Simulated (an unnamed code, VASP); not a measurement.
**ZnS in VASP and in the unnamed code**

```
CELL_PARAMETERS angstrom
3.87027 0.00000 0.00000
-1.93513 3.35175 0.00000
0.00000 0.00000 25.28846
ATOMIC_POSITIONS crystal
Zn 0.00000 0.00000 0.00000
Zn 0.00000 0.00000 0.50000
Zn 0.33333 0.66667 0.12493
Zn 0.66667 0.33333 0.62493
Zn 0.33333 0.66667 0.37509
Zn 0.66667 0.33333 0.87509
Zn 0.33333 0.66667 0.75001
Zn 0.66667 0.33333 0.25001
S 0.00000 0.00000 0.09376
S 0.00000 0.00000 0.59376
S 0.33333 0.66667 0.21869
S 0.66667 0.33333 0.71869
S 0.33333 0.66667 0.46883
S 0.66667 0.33333 0.96883
S 0.33333 0.66667 0.84389
S 0.66667 0.33333 0.34389
```

Change from the starting cell: volume scaled by 1.04, ions relaxed.

Alike in both runs: functional PBE; k mesh 8 × 8 × 2; occupations fermi-dirac, width 0.02 eV; no spin polarisation.

The unnamed code relaxed the structure, and its values are those at the end. VASP's run is a single point on that final structure, the one shown.

|  | VASP | unnamed code |
| --- | --- | --- |
| version | VASP 6.6.1 | unnamed code |
| potentials or method | VASP PAW PBE potentials, release 64 (Zn, S) | plane-wave PAW, scalar-relativistic |
| plane-wave cutoff (eV) | 520 | 420 |
| valence electrons in the cell | 144 | 144 |

```tsv
	VASP	unnamed code	unnamed code less VASP
gap on the k mesh at the Fermi level (eV)	1.96	1.96	-0.003
pressure (GPa)	-1.0	-1.1	-0.13
```

The unnamed code's warnings: stress scf threshold loose.

How long it took:

|  | VASP | unnamed code |
| --- | --- | --- |
| wall time | not given | 44 s |
| run on | 1 core | 1 thread |
| processor | Intel Xeon 8259CL | Intel Xeon 6975P-C (Granite Rapids) |
| launch command | `mpirun -np 1 vasp_std > vasp.out` | `dft run input.yaml --threads 1 --pin off --max-ram 3072MiB --backend cpu --events-out ev --progress --plain --runs-dir out` |

Each time is that of a single run on a shared host, so it is rough. The unnamed code's time covers its whole relaxation, of 2 steps. The unnamed code was a development build.
